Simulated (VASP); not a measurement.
# InAs (hb.eA) (Imm2) in VASP: notebook

The runs below take InAs (hb.eA) through single point, with PBEsol.

All numbers are computed with VASP 6.6.1; they aren't measurements. Logs are shortened: lines on timing, memory, paths and dates and some standing lists are left out, and cuts for length are marked.

## Step 1: The cell of the first run

The structure is orthorhombic, space group Imm2 (No. 44). The conventional cell has a = 4.198 Å, b = 4.392 Å, c = 5.937 Å, α = 90.00°, β = 90.00°, γ = 90.00°. Within 3.4 Å of In (site symmetry mm2) lie 4 As at 2.57 to 2.65 Å. As (site symmetry mm2) has 4 In at 2.57 to 2.65 Å within 3.4 Å.

## Step 2: Single point, PBEsol

Contents of INCAR:

```
SYSTEM = InAs
PREC     = Accurate       ! precision mode
ENCUT    = 500            ! plane-wave cutoff, eV
EDIFF    = 1E-6           ! SCF threshold, eV
ISMEAR   = 0              ! smearing method
SIGMA    = 0.1            ! smearing width, eV
LREAL    = .False.        ! projectors in reciprocal space
LASPH    = .True.         ! aspherical terms in the spheres
NELM     = 120            ! most SCF steps
ALGO     = Normal         ! electronic algorithm
ISIF     = 2              ! what is computed and relaxed
LWAVE    = .False.        ! write WAVECAR
LCHARG   = .False.        ! write CHGCAR
GGA      = PS             ! functional
NBANDS   = 26             ! bands
GGA_COMPAT= .False.
```

Contents of KPOINTS:

```
regular mesh
0
Gamma
  4 4 4
  0 0 0
```

Contents of POSCAR:

```
InAs
1.0
    4.1979969244      0.0000000000      0.0000000000
    0.0000000000      5.9368641375      0.0000000000
    0.0000000000      0.0000000000      4.3916636979
In As
2 2
Direct
    0.0000000000      0.0000000000      0.0000000000
    0.5000000000      0.5000000000      0.5000056000
    0.5000000000      0.2500000000      0.0000000000
    0.0000000000      0.7500000000      0.5000056000
```

Potentials or basis: VASP PAW PBE potentials, release 64 (In_d, As).

Launch:

```
$ cat potpaw_PBE.64/In_d/POTCAR potpaw_PBE.64/As/POTCAR > POTCAR
$ mpirun -np 1 vasp_std > vasp.out
```

OUTCAR:

```text
SYSTEM = InAs
   PREC = Accurate
   ENCUT = 500
   EDIFF = 1E-6
   ISMEAR = 0
   LREAL = .False.
   LASPH = .True.
   NELM = 120
   ISIF = 2
   GGA = PS

 ion  position               nearest neighbor table
   1  0.000  0.000  0.000-   3 2.57   3 2.57   4 2.65   4 2.65
   2  0.500  0.500  0.500-   4 2.57   4 2.57   3 2.65   3 2.65
   3  0.500  0.250  0.000-   1 2.57   1 2.57   2 2.65   2 2.65
   4  0.000  0.750  0.500-   2 2.57   2 2.57   1 2.65   1 2.65

  LATTYP: Found a simple orthorhombic cell.
 ALAT       =     4.1979969244
 B/A-ratio  =     1.0461331385
 C/A-ratio  =     1.4142135510

  Lattice vectors:

 A1 = (  -4.1979969244,   0.0000000000,   0.0000000000)
 A2 = (   0.0000000000,   0.0000000000,   4.3916636979)
 A3 = (   0.0000000000,   5.9368641375,   0.0000000000)

Analysis of symmetry for initial positions (statically):
=====================================================================
 Subroutine PRICEL returns:
 Original cell was already a primitive cell.

 Routine SETGRP: Setting up the symmetry group for a
 simple orthorhombic supercell.

 Subroutine GETGRP returns: Found  4 space group operations
 (whereof  2 operations were pure point group operations)
 out of a pool of  8 trial point group operations.

The static configuration has the point symmetry C_1h.
 The point group associated with its full space group is C_2v.

Analysis of symmetry for dynamics (positions and initial velocities):
=====================================================================
 Subroutine PRICEL returns:
 Original cell was already a primitive cell.

 Routine SETGRP: Setting up the symmetry group for a
 simple orthorhombic supercell.

 Subroutine GETGRP returns: Found  4 space group operations
 (whereof  2 operations were pure point group operations)
 out of a pool of  8 trial point group operations.

The dynamic configuration has the point symmetry C_1h.
 The point group associated with its full space group is C_2v.

 Subroutine INISYM returns: Found  4 space group operations
 (whereof  2 operations are pure point group operations),
 and found     1 'primitive' translations

----------------------------------------------------------------------------------------

                                     Primitive cell

  volume of cell :     109.4532

  direct lattice vectors                    reciprocal lattice vectors
     4.197996924  0.000000000  0.000000000     0.238208845  0.000000000  0.000000000
     0.000000000  5.936864137  0.000000000     0.000000000  0.168439091  0.000000000
[... 86 lines left out ...]
   LASPH  =      T    aspherical Exc in radial PAW
   ENCUT  =  500.0 eV  36.75 Ry    6.06 a.u.   7.65 10.82  8.01*2*pi/ulx,y,z
   NELM   =    120;   NELMIN=  2; NELMDL= -5     # of ELM steps
   EDIFF  = 0.1E-05   stopping-criterion for ELM
   LREAL  =      F    real-space projection
   EDIFFG = 0.1E-04   stopping-criterion for IOM
   NSW    =      0    number of steps for IOM
   IBRION =     -1    ionic relax: 0-MD 1-quasi-New 2-CG
   NFREE  =      0    steps in history (QN), initial steepest desc. (CG)
   ISIF   =      2    stress and relaxation
   ISYM   =      2    0-nonsym 1-usesym 2-fastsym
   POTIM  = 0.5000    time-step for ionic-motion
   TEBEG  =    0.0;   TEEND  =   0.0 temperature during run
   PSTRESS=    0.0 pullay stress
   NELECT =      36.0000    total number of electrons
   NUPDOWN=      -1.0000    fix difference up-down
   EMIN   =  10.00;   EMAX   =-10.00  energy-range for DOS
   EFERMI =   0.00;   METHOD = LEGACY
   ISMEAR =     0;   SIGMA  =   0.10  broadening in eV -4-tet -1-fermi 0-gaus
   EFERMI_NEDOS =   21; number of points for ismear=-14 and -15
   IALGO  =     38    algorithm
   IMIX   =      4    mixing-type and parameters
     AMIX     =   0.40;   BMIX     =  1.00
     AMIX_MAG =   1.60;   BMIX_MAG =  1.00
  volume/ion in A,a.u.               =      27.36       184.66
  Fermi-wavevector in a.u.,A,eV,Ry     =   1.130055  2.135494 17.374969  1.277024
  Thomas-Fermi vector in A             =   2.266750
   LORBIT       =      0    0 simple, 1 ext, 2 COOP (PROOUT), +10 PAW based schemes
   GGA     = PS    functional components
   LHFCALC =     F    Hartree Fock is set to
   AEXX    =    0.0000 exact exchange contribution
   IVDW    =     0    specifies the selected vdW correction
   LEPSILON=     F    determine dielectric tensor
   LRPA    =     F    only Hartree local field effects (RPA)
 non-spin polarized calculation
 Gauss-broadening in eV      SIGMA  =   0.10
  energy-cutoff  :      500.00
  volume of cell :      109.45
 maximum number of plane-waves:      2804
 NGX is ok and might be reduce to    32
   NGX = 15   NGY = 21   NGZ = 17

 number of electron      35.9999989 magnetization

 Free energy of the ion-electron system (eV)
  ---------------------------------------------------
  ext. energy  EPLUGINS =         0.00000000
  ---------------------------------------------------
  free energy    TOTEN  =       -16.81902633 eV

  energy without entropy =      -16.81722896  energy(sigma->0) =      -16.81812764

 E-fermi :   4.5412     XC(G=0):  -9.3229

 val. band max:        4.5122044951   @ k =   0.0000   0.0000   0.0000
 cond. band min:       4.5643831602   @ k =   0.0000   0.0000   0.0000
 fundamental gap:      0.0521786651
 Fermi energy:         4.5411632267

 k-point     1 :       0.0000    0.0000    0.0000
  band No.  band energies     occupation
      1     -10.0776      2.00000
      2      -9.8974      2.00000
      3      -9.8790      2.00000
      4      -9.8742      2.00000
      5      -9.8154      2.00000
      6      -9.7997      2.00000
[... 685 lines left out ...]
     25      12.1575      0.00000
     26      12.1575      0.00000

 [... further k-points ...]
[... 5 lines left out ...]
  --------------------------------------------------------------------------------------
  -------------------------------------------------------------------------------------
  Total        3.5271227      1.5050290     -0.3967244      0.0000000      0.0000000      0.0000000
  in kB       51.6300865     22.0306419     -5.8072594      0.0000000      0.0000000      0.0000000
  external PRESSURE =      22.6178230 kB  Pullay stress =       0.0000000 kB

 VOLUME and BASIS-vectors are now :
 -----------------------------------------------------------------------------
  energy-cutoff  :      500.00
  volume of cell :      109.45
      direct lattice vectors                 reciprocal lattice vectors
     4.197996924  0.000000000  0.000000000     0.238208845  0.000000000  0.000000000
     0.000000000  5.936864137  0.000000000     0.000000000  0.168439091  0.000000000
     0.000000000  0.000000000  4.391663698     0.000000000  0.000000000  0.227704139

 POSITION                                       TOTAL-FORCE (eV/Angst)
 -----------------------------------------------------------------------------------
      0.00000      0.00000      0.00000         0.000000     -0.403030      0.000141
      2.09900      2.96843      2.19586         0.000000     -0.403030     -0.000141
      2.09900      1.48422      0.00000         0.000000      0.403030      0.000182
      0.00000      4.45265      2.19586         0.000000      0.403030     -0.000182
 -----------------------------------------------------------------------------------
    total drift:                                0.000000      0.000572     -0.000000

  FREE ENERGIE OF THE ION-ELECTRON SYSTEM (eV)
  ---------------------------------------------------
  free  energy   TOTEN  =       -16.8190263314 eV

  energy  without entropy=      -16.8172289577  energy(sigma->0) =      -16.81812764
```

Wall time 64 s (1 thread of Intel Xeon 6975P-C, shared host); peak memory 0.24 GiB.

Results:

```
Free energy            : -16.8190 eV
Pressure               : 2.3 GPa
Largest force          : 0.403 eV/Å
Band gap on the k mesh : 0.05 eV
```

Forces in eV/Å, atoms in the order of the input:
```
In   0.000 -0.403  0.000
In   0.000 -0.403  0.000
As   0.000  0.403  0.000
As   0.000  0.403  0.000
```

Levels at points of the mesh, in eV from the valence-band top:
| k point | band 14 | band 15 | band 16 | band 17 | band 18 | band 19 | band 20 | band 21 | band 22 | band 23 |
| --- | --- | --- | --- | --- | --- | --- | --- | --- | --- | --- |
| (0.00, 0.00, 0.00) | -2.67 | -2.30 | -0.31 | -0.10 | 0.00 | 0.05 | 1.23 | 1.93 | 3.56 | 3.83 |
| (0.50, 0.00, 0.00) | -5.13 | -2.84 | -2.84 | -1.25 | -1.25 | 2.25 | 2.25 | 4.82 | 4.82 | 5.20 |
| (0.00, 0.50, 0.00) | -3.71 | -1.70 | -1.70 | -1.39 | -1.39 | 2.02 | 2.02 | 2.78 | 2.78 | 6.10 |
| (0.50, 0.50, 0.00) | -5.92 | -1.18 | -1.18 | -1.07 | -1.07 | 0.72 | 0.72 | 4.30 | 4.30 | 4.77 |
| (0.00, 0.00, 0.50) | -4.97 | -2.90 | -2.90 | -1.08 | -1.08 | 2.67 | 2.67 | 4.92 | 4.92 | 5.44 |
| (0.50, 0.00, 0.50) | -6.00 | -2.37 | -2.37 | -2.35 | -2.35 | 1.43 | 1.43 | 2.02 | 2.02 | 8.65 |
| (0.00, 0.50, 0.50) | -5.87 | -1.02 | -1.02 | -0.87 | -0.87 | 1.00 | 1.00 | 4.58 | 4.58 | 4.76 |
| (0.50, 0.50, 0.50) | -5.84 | -3.05 | -3.05 | -2.99 | -2.99 | 4.28 | 4.28 | 4.30 | 4.30 | 5.10 |

Caveat: the PAW data sets were made with another functional, which shifts forces and pressure a little; spin-orbit coupling is left out, which moves the levels of the heavy elements.

## Step 3: Single point, PBEsol

Contents of INCAR:

```
SYSTEM = InAs
PREC = Accurate ; ENCUT = 500
EDIFF = 1E-6 ; ISMEAR = 0
SIGMA = 0.01 ; LREAL = .False.
LASPH = .True. ; NELM = 120
ALGO = Normal ; ISIF = 2
LWAVE = .False. ; LCHARG = .False.
GGA = PS ; NBANDS = 26
GGA_COMPAT = .False.
```

Contents of KPOINTS:

```
Automatic mesh
0
Gamma
  8 6 8
  0 0 0
```

Contents of POSCAR:

```
InAs
1.0
    4.1979969244      0.0000000000      0.0000000000
    0.0000000000      5.9368641375      0.0000000000
    0.0000000000      0.0000000000      4.3901615749
In As
2 2
Direct
    0.0000000000     -0.0042094593      0.0000000000
    0.5000000000      0.4957905407      0.5000000000
    0.5000000000      0.2542094593      0.0000000000
    0.0000000000      0.7542094593      0.5000000000
```

Potentials or basis: VASP PAW PBE potentials, release 64 (In_d, As).

Launch:

```
$ cat potpaw_PBE.64/In_d/POTCAR potpaw_PBE.64/As/POTCAR > POTCAR
$ mpirun -np 1 vasp_std > vasp.out
```

OUTCAR:

```text
SYSTEM = InAs
   PREC = Accurate
   ENCUT = 500
   EDIFF = 1E-6
   ISMEAR = 0
   LREAL = .False.
   LASPH = .True.
   NELM = 120
   ISIF = 2
   GGA = PS

 ion  position               nearest neighbor table
   1  0.000  0.996  0.000-   3 2.60   3 2.60   4 2.62   4 2.62
   2  0.500  0.496  0.500-   4 2.60   4 2.60   3 2.62   3 2.62
   3  0.500  0.254  0.000-   1 2.60   1 2.60   2 2.62   2 2.62
   4  0.000  0.754  0.500-   2 2.60   2 2.60   1 2.62   1 2.62

  LATTYP: Found a simple orthorhombic cell.
 ALAT       =     4.1979969244
[... 917 lines left out ...]
  --------------------------------------------------------------------------------------
  -------------------------------------------------------------------------------------
  Total        2.2188007      1.5861035      0.0634958      0.0000000      0.0000000      0.0000000
  in kB       32.4899573     23.2253558      0.9297714      0.0000000      0.0000000      0.0000000
  external PRESSURE =      18.8816948 kB  Pullay stress =       0.0000000 kB

 VOLUME and BASIS-vectors are now :
 -----------------------------------------------------------------------------
  energy-cutoff  :      500.00
  volume of cell :      109.42
      direct lattice vectors                 reciprocal lattice vectors
     4.197996924  0.000000000  0.000000000     0.238208845  0.000000000  0.000000000
     0.000000000  5.936864137  0.000000000     0.000000000  0.168439091  0.000000000
     0.000000000  0.000000000  4.390161575     0.000000000  0.000000000  0.227782049

 POSITION                                       TOTAL-FORCE (eV/Angst)
 -----------------------------------------------------------------------------------
      0.00000      5.91187      0.00000        -0.000000     -0.000654     -0.000000
      2.09900      2.94344      2.19508         0.000000     -0.000654     -0.000000
      2.09900      1.50921      0.00000        -0.000000      0.000654      0.000000
      0.00000      4.47764      2.19508        -0.000000      0.000654      0.000000
 -----------------------------------------------------------------------------------
    total drift:                                0.000000      0.001334     -0.000002

  FREE ENERGIE OF THE ION-ELECTRON SYSTEM (eV)
  ---------------------------------------------------
  free  energy   TOTEN  =       -16.9303151623 eV

  energy  without entropy=      -16.9303151061  energy(sigma->0) =      -16.93031513
```

stdout:

```text
POSCAR found type information on POSCAR InAs
 POSCAR found :  2 types and       4 ions
 scaLAPACK will be used
 -----------------------------------------------------------------------------
|                                                                             |
|                                                                             |
|     You enforced a specific xc type in the INCAR file but a different       |
|     I HOPE YOU KNOW WHAT YOU ARE DOING!                                     |
|                                                                             |
 -----------------------------------------------------------------------------

 LDA part: xc-table for (Slater+PW92), standard interpolation
 POSCAR, INCAR and KPOINTS ok, starting setup
 FFT: planning ... GRIDC
 FFT: planning ... GRID_SOFT
 FFT: planning ... GRID
 WAVECAR not read
 entering main loop
```

Wall time 3.2 min (1 thread of Intel Xeon 6975P-C, shared host); peak memory 0.37 GiB.

Results:

```yaml
Free_energy: -16.9303 eV
Pressure: 1.9 GPa
Band_gap_on_the_k_mesh: 0.05 eV
```

Levels at points of the mesh, in eV from the valence-band top:
```
           k point  band 14  band 15  band 16  band 17  band 18  band 19  band 20  band 21  band 22  band 23
(0.00, 0.00, 0.00)    -2.76    -2.29    -0.36    -0.26     0.00     0.05     1.10     1.96     3.60     3.80
(0.50, 0.00, 0.00)    -5.05    -2.88    -2.88    -1.38    -1.38     2.14     2.14     4.74     4.74     5.13
(0.00, 0.50, 0.00)    -3.76    -1.81    -1.81    -1.38    -1.38     1.93     1.93     2.78     2.78     6.10
(0.50, 0.50, 0.00)    -5.88    -1.32    -1.32    -1.03    -1.03     0.61     0.61     4.36     4.36     4.57
(0.00, 0.00, 0.50)    -5.13    -2.95    -2.95    -1.05    -1.05     2.70     2.70     4.90     4.90     5.46
(0.50, 0.00, 0.50)    -6.04    -2.41    -2.41    -2.40    -2.40     1.38     1.38     1.97     1.97     8.59
(0.00, 0.50, 0.50)    -6.00    -1.00    -1.00    -0.98    -0.98     1.01     1.01     4.62     4.62     4.70
(0.50, 0.50, 0.50)    -5.88    -3.10    -3.10    -3.03    -3.03     4.23     4.23     4.26     4.26     5.06
```

Caveat: the PAW data sets were made with another functional, which shifts forces and pressure a little; spin-orbit coupling is left out, which moves the levels of the heavy elements.

(Continued in part 2 of 2.)
